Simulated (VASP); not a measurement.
# SiBiS in VASP: further runs

Runs on SiBiS. Level: PBE. Tasks: single point.

Everything below comes from runs of VASP 6.6.1. Logs are shortened: lines on timing, memory, paths and dates and some standing lists are left out, and cuts for length are marked.

## Step 1: The cell of the first run

It takes space group P4mm (No. 99, tetragonal). Conventional cell: a = 3.264 Å, b = 3.264 Å, c = 7.108 Å, α = 90.00°, β = 90.00°, γ = 90.00°. Within 3.3 Å of Si (site symmetry 4mm) lie 4 S at 2.41 Å and 1 Bi at 2.73 Å and 4 Si at 3.26 Å. Bi (site symmetry 4mm) has 1 Si at 2.73 Å and 4 Bi at 3.26 Å within 3.6 Å. S (site symmetry 4mm) has 4 Si at 2.41 Å and 4 S at 3.26 Å within 3.3 Å.

## Step 2: Single point, PBE

Input file INCAR:

```
SYSTEM = SiBiS
  PREC = Accurate
  ENCUT = 520
  EDIFF = 1E-6
  ISMEAR = 0
  SIGMA = 0.1
  LREAL = .False.
  LASPH = .True.
  NELM = 60
  ALGO = Normal
  ISIF = 2
  LWAVE = .False.
  LCHARG = .True.
  GGA = PE
  LELF = .True.
  LVHAR = .True.
  NBANDS = 20
```

Input file KPOINTS:

```
Automatic mesh
0
Gamma
  6 6 4
  0 0 0
```

Input file POSCAR:

```
SiBiS
1.0
    3.2636911489      0.0000000000      0.0000000000
    0.0000000000      3.2636911489      0.0000000000
    0.0000000000      0.0000000000      7.1084123380
Si Bi S
1 1 1
Direct
    0.0000000000      0.0000000000      0.9292487403
    0.0000000000      0.0000000000      0.5447824580
    0.5000000000      0.5000000000      0.0259688017
```

Potentials or basis: VASP PAW PBE potentials, release 64 (Si, Bi_d, S).

On the command line:

```bash
> cat potpaw_PBE.64/Si/POTCAR potpaw_PBE.64/Bi_d/POTCAR potpaw_PBE.64/S/POTCAR > POTCAR
> mpirun -np 1 vasp_std > vasp.out
```

OUTCAR:

```text
SYSTEM = SiBiS
   PREC = Accurate
   ENCUT = 520
   EDIFF = 1E-6
   ISMEAR = 0
   LREAL = .False.
   LASPH = .True.
   NELM = 60
   ISIF = 2
   GGA = PE

 ion  position               nearest neighbor table
   1  0.000  0.000  0.929-   3 2.41   3 2.41   3 2.41   3 2.41   2 2.73
   2  0.000  0.000  0.545-   1 2.73
   3  0.500  0.500  0.026-   1 2.41   1 2.41   1 2.41   1 2.41

  LATTYP: Found a simple tetragonal cell.
 ALAT       =     3.2636911489
 C/A-ratio  =     2.1780285002

  Lattice vectors:

 A1 = (   3.2636911489,   0.0000000000,   0.0000000000)
 A2 = (   0.0000000000,   3.2636911489,   0.0000000000)
 A3 = (   0.0000000000,   0.0000000000,   7.1084123380)

Analysis of symmetry for initial positions (statically):
=====================================================================
 Subroutine PRICEL returns:
 Original cell was already a primitive cell.

 Routine SETGRP: Setting up the symmetry group for a
 simple tetragonal supercell.

 Subroutine GETGRP returns: Found  8 space group operations
 (whereof  8 operations were pure point group operations)
 out of a pool of 16 trial point group operations.

The static configuration has the point symmetry C_4v.

Analysis of symmetry for dynamics (positions and initial velocities):
=====================================================================
 Subroutine PRICEL returns:
 Original cell was already a primitive cell.

 Routine SETGRP: Setting up the symmetry group for a
 simple tetragonal supercell.

 Subroutine GETGRP returns: Found  8 space group operations
 (whereof  8 operations were pure point group operations)
 out of a pool of 16 trial point group operations.

The dynamic configuration has the point symmetry C_4v.

 Subroutine INISYM returns: Found  8 space group operations
 (whereof  8 operations are pure point group operations),
 and found     1 'primitive' translations

----------------------------------------------------------------------------------------

                                     Primitive cell

  volume of cell :      75.7165

  direct lattice vectors                    reciprocal lattice vectors
     3.263691149  0.000000000  0.000000000     0.306401542  0.000000000  0.000000000
     0.000000000  3.263691149  0.000000000     0.000000000  0.306401542  0.000000000
     0.000000000  0.000000000  7.108412338     0.000000000  0.000000000  0.140678390

  length of vectors
     3.263691149  3.263691149  7.108412338     0.306401542  0.306401542  0.140678390

  position of ions in fractional coordinates (direct lattice)
     0.000000000  0.000000000  0.929248740
     0.000000000  0.000000000  0.544782458
     0.500000000  0.500000000  0.025968802

  ion indices of the primitive-cell ions
   primitive index   ion index
                 1           1
                 2           2
                 3           3

----------------------------------------------------------------------------------------

 KPOINTS: Automatic mesh

Automatic generation of k-mesh.
 Grid dimensions read from file:
 generate k-points for:    6    6    4

 Generating k-lattice:

  Cartesian coordinates                     Fractional coordinates (reciprocal lattice)
     0.051066924  0.000000000  0.000000000     0.166666667  0.000000000  0.000000000
     0.000000000  0.051066924  0.000000000     0.000000000  0.166666667  0.000000000
     0.000000000  0.000000000  0.035169597     0.000000000  0.000000000  0.250000000

  Length of vectors
     0.051066924  0.051066924  0.035169597

  Shift w.r.t. Gamma in fractional coordinates (k-lattice)
     0.000000000  0.000000000  0.000000000

 Subroutine IBZKPT returns following result:
 ===========================================

 Found     30 irreducible k-points:

 Following reciprocal coordinates:
            Coordinates               Weight
  0.000000  0.000000  0.000000      1.000000
  0.166667  0.000000  0.000000      4.000000
  0.333333  0.000000  0.000000      4.000000
  0.500000  0.000000  0.000000      2.000000
  0.166667  0.166667  0.000000      4.000000
  0.333333  0.166667  0.000000      8.000000
[... 16 lines left out ...]
  0.333333  0.000000  0.500000      4.000000
  0.500000  0.000000  0.500000      2.000000
 [... further k-points ...]
   k-points           NKPTS =     30   k-points in BZ     NKDIM =     30   number of bands    NBANDS=     20
   number of dos      NEDOS =    301   number of ions     NIONS =      3
   total plane-waves  NPLWV =  31104
   dimension x,y,z NGX =    24 NGY =   24 NGZ =   54
   dimension x,y,z NGXF=    48 NGYF=   48 NGZF=  108
   ions per type =               1   1   1
   NGX,Y,Z   is equivalent  to a cutoff of  12.23, 12.23, 12.63 a.u.
   NGXF,Y,Z  is equivalent  to a cutoff of  24.45, 24.45, 25.26 a.u.
 SYSTEM =  SiBiS
   PREC   = accura    normal or accurate (medium, high low for compatibility)
   ISTART =      0    job   : 0-new  1-cont  2-samecut
   ICHARG =      2    charge: 1-file 2-atom 10-const
   ISPIN  =      1    spin polarized calculation?
   LNONCOLLINEAR =      F non collinear calculations
   LSORBIT =      F    spin-orbit coupling
   LASPH  =      T    aspherical Exc in radial PAW
   ENCUT  =  520.0 eV  38.22 Ry    6.18 a.u.   6.07  6.07 13.22*2*pi/ulx,y,z
   NELM   =     60;   NELMIN=  2; NELMDL= -5     # of ELM steps
   EDIFF  = 0.1E-05   stopping-criterion for ELM
   LREAL  =      F    real-space projection
   EDIFFG = 0.1E-04   stopping-criterion for IOM
   NSW    =      0    number of steps for IOM
   IBRION =     -1    ionic relax: 0-MD 1-quasi-New 2-CG
   NFREE  =      0    steps in history (QN), initial steepest desc. (CG)
   ISIF   =      2    stress and relaxation
   ISYM   =      2    0-nonsym 1-usesym 2-fastsym
   POTIM  = 0.5000    time-step for ionic-motion
   TEBEG  =    0.0;   TEEND  =   0.0 temperature during run
   PSTRESS=    0.0 pullay stress
   NELECT =      25.0000    total number of electrons
   NUPDOWN=      -1.0000    fix difference up-down
   EMIN   =  10.00;   EMAX   =-10.00  energy-range for DOS
   EFERMI =   0.00;   METHOD = LEGACY
   ISMEAR =     0;   SIGMA  =   0.10  broadening in eV -4-tet -1-fermi 0-gaus
   EFERMI_NEDOS =   21; number of points for ismear=-14 and -15
   IALGO  =     38    algorithm
   IMIX   =      4    mixing-type and parameters
     AMIX     =   0.40;   BMIX     =  1.00
     AMIX_MAG =   1.60;   BMIX_MAG =  1.00
  volume/ion in A,a.u.               =      25.24       170.32
  Fermi-wavevector in a.u.,A,eV,Ry     =   1.131509  2.138242 17.419704  1.280312
  Thomas-Fermi vector in A             =   2.268208
   LORBIT       =      0    0 simple, 1 ext, 2 COOP (PROOUT), +10 PAW based schemes
   GGA     = PE    functional components
   LHFCALC =     F    Hartree Fock is set to
   AEXX    =    0.0000 exact exchange contribution
   IVDW    =     0    specifies the selected vdW correction
   LEPSILON=     F    determine dielectric tensor
   LRPA    =     F    only Hartree local field effects (RPA)
 non-spin polarized calculation
 Gauss-broadening in eV      SIGMA  =   0.10
  energy-cutoff  :      520.00
  volume of cell :       75.72
 maximum number of plane-waves:      2064
   NGX = 13   NGY = 13   NGZ = 27

 number of electron      24.9999995 magnetization

 Free energy of the ion-electron system (eV)
  ---------------------------------------------------
  ext. energy  EPLUGINS =         0.00000000
  ---------------------------------------------------
  free energy    TOTEN  =       -13.55741327 eV

  energy without entropy =      -13.55622368  energy(sigma->0) =      -13.55681847

 E-fermi :   6.3569     XC(G=0):  -9.4181

 val. band max:        6.2491361904   @ k =   0.1667   0.0000   0.5000
 cond. band min:       6.5192616585   @ k =   0.3333   0.1667   0.0000
 fundamental gap:      0.2701254681
 Fermi energy:         6.3568946130

 k-point     1 :       0.0000    0.0000    0.0000
  band No.  band energies     occupation
      1     -16.8923      2.00000
      2     -16.7368      2.00000
      3     -16.5995      2.00000
      4     -16.5995      2.00000
      5     -16.5881      2.00000
      6      -9.6222      2.00000
[... 12 lines left out ...]
     19      12.4476      0.00000
     20      14.3878      0.00000

 k-point     2 :       0.1667    0.0000    0.0000
  band No.  band energies     occupation
      1     -16.8492      2.00000
      2     -16.7095      2.00000
      3     -16.6228      2.00000
      4     -16.6080      2.00000
      5     -16.5977      2.00000
      6      -9.3317      2.00000
[... 12 lines left out ...]
     19      13.3087      0.00000
     20      14.4611      0.00000

 k-point     3 :       0.3333    0.0000    0.0000
  band No.  band energies     occupation
      1     -16.8025      2.00000
      2     -16.6688      2.00000
      3     -16.6476      2.00000
      4     -16.6147      2.00000
      5     -16.5939      2.00000
      6      -8.5697      2.00000
[... 12 lines left out ...]
     19      13.0014      0.00000
     20      14.4374      0.00000

 k-point     4 :       0.5000    0.0000    0.0000
  band No.  band energies     occupation
      1     -16.7912      2.00000
      2     -16.6916      2.00000
      3     -16.6673      2.00000
      4     -16.5920      2.00000
      5     -16.5551      2.00000
      6      -7.9932      2.00000
[... 12 lines left out ...]
     19      12.5083      0.00000
     20      12.9760      0.00000

 k-point     5 :       0.1667    0.1667    0.0000
  band No.  band energies     occupation
      1     -16.7919      2.00000
      2     -16.6957      2.00000
      3     -16.6293      2.00000
      4     -16.6215      2.00000
      5     -16.6199      2.00000
      6      -9.0472      2.00000
[... 12 lines left out ...]
     19      12.2177      0.00000
     20      14.8933      0.00000
[... 353 lines left out ...]
      6      -9.6077      2.00000
[... 12 lines left out ...]
     19      13.8483      0.00000
     20      14.0199      0.00000

 k-point    22 :       0.1667    0.0000    0.5000
  band No.  band energies     occupation
      1     -16.8492      2.00000
      2     -16.7093      2.00000
      3     -16.6228      2.00000
      4     -16.6080      2.00000
      5     -16.5977      2.00000
      6      -9.3183      2.00000
[... 12 lines left out ...]
     19      13.9200      0.00000
     20      14.3567      0.00000

 k-point    23 :       0.3333    0.0000    0.5000
  band No.  band energies     occupation
      1     -16.8024      2.00000
      2     -16.6689      2.00000
      3     -16.6476      2.00000
      4     -16.6146      2.00000
      5     -16.5939      2.00000
      6      -8.5610      2.00000
[... 12 lines left out ...]
     19      13.8560      0.00000
     20      14.7945      0.00000

 k-point    24 :       0.5000    0.0000    0.5000
  band No.  band energies     occupation
      1     -16.7912      2.00000
      2     -16.6917      2.00000
      3     -16.6673      2.00000
      4     -16.5920      2.00000
      5     -16.5550      2.00000
      6      -7.9910      2.00000
[... 12 lines left out ...]
     19      14.6746      0.00000
     20      14.9756      0.00000

 [... further k-points ...]

------------------------ aborting loop because EDIFF is reached ----------------------------------------

  FORCE on cell =-STRESS in cart. coord.  units (eV):
  Direction    XX          YY          ZZ          XY          YZ          ZX
  --------------------------------------------------------------------------------------
  -------------------------------------------------------------------------------------
  Total        0.3758227      0.3758227      0.0926854      0.0000000      0.0000000     -0.0000000
  in kB        7.9524855      7.9524855      1.9612427      0.0000000      0.0000000     -0.0000000
  external PRESSURE =       5.9554045 kB  Pullay stress =       0.0000000 kB

 VOLUME and BASIS-vectors are now :
 -----------------------------------------------------------------------------
  energy-cutoff  :      520.00
  volume of cell :       75.72
      direct lattice vectors                 reciprocal lattice vectors
     3.263691149  0.000000000  0.000000000     0.306401542  0.000000000  0.000000000
     0.000000000  3.263691149  0.000000000     0.000000000  0.306401542  0.000000000
     0.000000000  0.000000000  7.108412338     0.000000000  0.000000000  0.140678390

 POSITION                                       TOTAL-FORCE (eV/Angst)
 -----------------------------------------------------------------------------------
      0.00000      0.00000      6.60548        -0.000000      0.000000      0.159165
      0.00000      0.00000      3.87254         0.000000      0.000000     -0.041146
      1.63185      1.63185      0.18460        -0.000000     -0.000000     -0.118019
 -----------------------------------------------------------------------------------
    total drift:                                0.000000      0.000000     -0.000113

  FREE ENERGIE OF THE ION-ELECTRON SYSTEM (eV)
  ---------------------------------------------------
  free  energy   TOTEN  =       -13.5574132694 eV

  energy  without entropy=      -13.5562236761  energy(sigma->0) =      -13.55681847
```

Run time: 54 s. Hardware: 1 thread of Intel Xeon 8259CL, shared host; peak memory 0.2 GiB.

Results:

* Free energy: -13.5574 eV
* Pressure: 0.6 GPa
* Largest force: 0.159 eV/Å
* Band gap on the k mesh: zero (an odd number of electrons rules out a gap without spin polarisation)

Forces in eV/Å, atoms in the order of the input:
```
Si   0.000  0.000  0.159
Bi   0.000  0.000 -0.041
S    0.000  0.000 -0.118
```

Stress tensor (GPa, compression positive):
```
0.80 0.00 0.00
0.00 0.80 0.00
0.00 0.00 0.20
```

Caveat: spin-orbit coupling is left out, which moves the levels of the heavy elements.

## Step 3: Single point, PBE

Input file INCAR:

```
SYSTEM = SiBiS
ALGO     = Normal         ! electronic algorithm
EDIFF    = 1E-6           ! SCF threshold, eV
ENCUT    = 520            ! plane-wave cutoff, eV
GGA      = PE             ! functional
ISIF     = 2              ! what is computed and relaxed
ISMEAR   = 0              ! smearing method
LASPH    = .TRUE.         ! aspherical terms in the spheres
LCHARG   = .TRUE.         ! write CHGCAR
LELF     = .TRUE.         ! ELF
LREAL    = .FALSE.        ! projectors in reciprocal space
LVHAR    = .TRUE.       
LWAVE    = .FALSE.        ! write WAVECAR
NBANDS   = 20             ! bands
NELM     = 60             ! most SCF steps
PREC     = Accurate       ! precision mode
SIGMA    = 0.1            ! smearing width, eV
```

Input file KPOINTS:

```
k-points
0
G
  14 14 8
  0 0 0
```

Input file POSCAR:

```
SiBiS
1.0
    3.2610767287      0.0000000000      0.0000000000
    0.0000000000      3.2610767287      0.0000000000
    0.0000000000      0.0000000000      7.1129012976
Si Bi S
1 1 1
Direct
    0.0000000000      0.0000000000      0.9276013690
    0.0000000000      0.0000000000      0.5448118940
    0.5000000000      0.5000000000      0.0275867370
```

Potentials or basis: VASP PAW PBE potentials, release 64 (Si, Bi_d, S).

On the command line:

```bash
> cat potpaw_PBE.64/Si/POTCAR potpaw_PBE.64/Bi_d/POTCAR potpaw_PBE.64/S/POTCAR > POTCAR
> mpirun -np 1 vasp_std > vasp.out
```

Wall time 3.6 min (1 thread of Intel Xeon 8259CL, shared host); peak memory 0.39 GiB.

The run converged. Its results:

```
Free energy            : -13.4745 eV
Pressure               : -0.1 GPa
Largest force          : 0.003 eV/Å
Band gap on the k mesh : zero (an odd number of electrons rules out a gap without spin polarisation)
```

Forces in eV/Å, atoms in the order of the input:
```
Si   0.000  0.000  0.002
Bi   0.000  0.000  0.002
S    0.000  0.000 -0.003
```

Levels at points of the mesh, in eV from the Fermi level:
| k point | band 10 | band 11 | band 12 | band 13 | band 14 | band 15 |
| --- | --- | --- | --- | --- | --- | --- |
| (0.00, 0.00, 0.00) | -3.71 | -1.91 | -1.47 | 2.43 | 2.83 | 3.70 |
| (0.50, 0.00, 0.00) | -3.69 | -3.42 | -2.33 | 1.91 | 2.45 | 2.77 |
| (0.50, 0.50, 0.00) | -5.90 | -2.70 | -2.31 | -2.31 | -1.02 | 2.22 |
| (0.00, 0.00, 0.50) | -3.71 | -3.28 | -1.20 | 2.83 | 3.28 | 3.56 |
| (0.50, 0.00, 0.50) | -3.03 | -2.80 | -2.33 | 1.15 | 1.93 | 2.05 |
| (0.50, 0.50, 0.50) | -6.06 | -2.71 | -2.43 | -2.43 | -0.37 | 2.78 |

Caveat: spin-orbit coupling is left out, which moves the levels of the heavy elements.

## Step 4: Single point, PBE

Input file INCAR:

```
SYSTEM = SiBiS
ALGO = Normal
EDIFF = 1E-7
ENCUT = 520
GGA = PE
ISIF = 2
ISMEAR = 0
LASPH = .TRUE.
LCHARG = .FALSE.
LREAL = .FALSE.
LWAVE = .FALSE.
NBANDS = 34
NELM = 60
PREC = Accurate
SIGMA = 0.2
```

Input file KPOINTS:

```
k-points
0
G
  6 4 4
  0 0 0
```

Input file POSCAR:

```
SiBiS
1.0
   -3.2416148437      0.0002182925     -0.0023486172
    0.0123513529     -0.0116854003     -7.1083920026
   -0.0011525508     -6.5715311361      0.0050686611
Si Bi S
2 2 2
Direct
    1.0001056950     -0.0712665773      0.9999152345
    0.9999735824     -0.0702359421      0.4998141906
    0.9991138881      0.5452890981      0.5002298491
    0.9994367789      0.5442758180      1.0002318510
    0.5007316892      0.0262161886      0.7501365543
    0.5006383664      0.0257214148      0.2496723205
```

On the command line:

```bash
> cat potpaw_PBE.64/Si/POTCAR potpaw_PBE.64/Bi_d/POTCAR potpaw_PBE.64/S/POTCAR > POTCAR
> mpirun -np 1 vasp_std > vasp.out
```

Wall time 5.3 min (1 thread of Intel Xeon 8259CL, shared host); peak memory 0.39 GiB.

It converged, with:

```yaml
Free_energy: -27.0800 eV
Pressure: 0.0 GPa
Largest_force: 0.014 eV/Å
Band_gap_on_the_k_mesh: zero (bands 25 and 26 overlap by 3.65 eV)
```

Forces in eV/Å, atoms in the order of the input:
```
Si  -0.002  0.009 -0.005
Si  -0.003 -0.011  0.007
Bi   0.000 -0.002  0.005
Bi   0.000  0.001  0.003
S    0.004  0.005  0.004
S    0.002 -0.002 -0.014
```

Stress tensor (GPa, compression positive):
```
 0.09  0.00  0.00
 0.00  0.03  0.00
 0.00  0.00 -0.01
```

Levels at points of the mesh, in eV from the Fermi level:
```
           k point  band 21  band 22  band 23  band 24  band 25  band 26  band 27  band 28  band 29  band 30
(0.00, 0.00, 0.00)    -3.41    -2.23    -1.90    -1.43     2.03     2.48     2.61     2.80     2.86     3.49
(0.50, 0.00, 0.00)    -3.33    -2.63    -2.42    -2.39    -2.29    -0.99     1.82     2.28     2.34     2.36
(0.00, 0.50, 0.00)    -3.02    -2.78    -2.23    -1.20     1.11     2.05     2.20     2.86     3.31     3.36
(0.50, 0.50, 0.00)    -2.71    -2.65    -2.54    -2.40    -2.39    -0.34     1.21     1.84     2.01     2.84
(0.00, 0.00, 0.50)    -1.89    -1.89    -1.03    -1.03     0.58     0.58     2.52     2.53     3.73     3.74
(0.50, 0.00, 0.50)    -3.50    -3.49    -3.07    -3.07    -1.62    -1.62     0.90     0.90     3.41     3.43
(0.00, 0.50, 0.50)    -2.72    -2.71    -1.04    -1.04     0.89     0.90     1.93     1.94     3.72     3.73
(0.50, 0.50, 0.50)    -3.37    -3.37    -2.52    -2.52    -1.04    -1.04     0.72     0.73     2.07     2.08
```

Caveat: spin-orbit coupling is left out, which moves the levels of the heavy elements.

## Step 5: Summary

| cell | k mesh | smearing | gap on the mesh (eV) | pressure (GPa) | largest force (eV/Å) |
| --- | --- | --- | --- | --- | --- |
| a = 3.264, b = 3.264, c = 7.108 Å, 3 atoms, atomic positions A | 6 × 6 × 4 | gaussian 0.1 eV | none | 0.6 | 0.16 |
| a = 3.261, b = 3.261, c = 7.113 Å, 3 atoms, atomic positions B | 14 × 14 × 8 | gaussian 0.1 eV | none | -0.1 | - |
| a = 3.242, b = 7.108, c = 6.572 Å, angles 90.0, 90.0, 90.1°, 6 atoms, atomic positions C | 6 × 4 × 4 | gaussian 0.2 eV | none | 0.0 | 0.01 |

Alike in all rows: task single point; level PBE; potentials or basis VASP PAW PBE potentials, release 64 (Si, Bi_d, S); no spin polarisation; cutoff (eV) 520.

Caveats: spin-orbit coupling is left out, which moves the levels of the heavy elements.

Total energies depend on the potentials used, so only differences within one code and one set of settings carry meaning.

The gap in the log of VASP goes by the Fermi energy; the results here count the filled bands.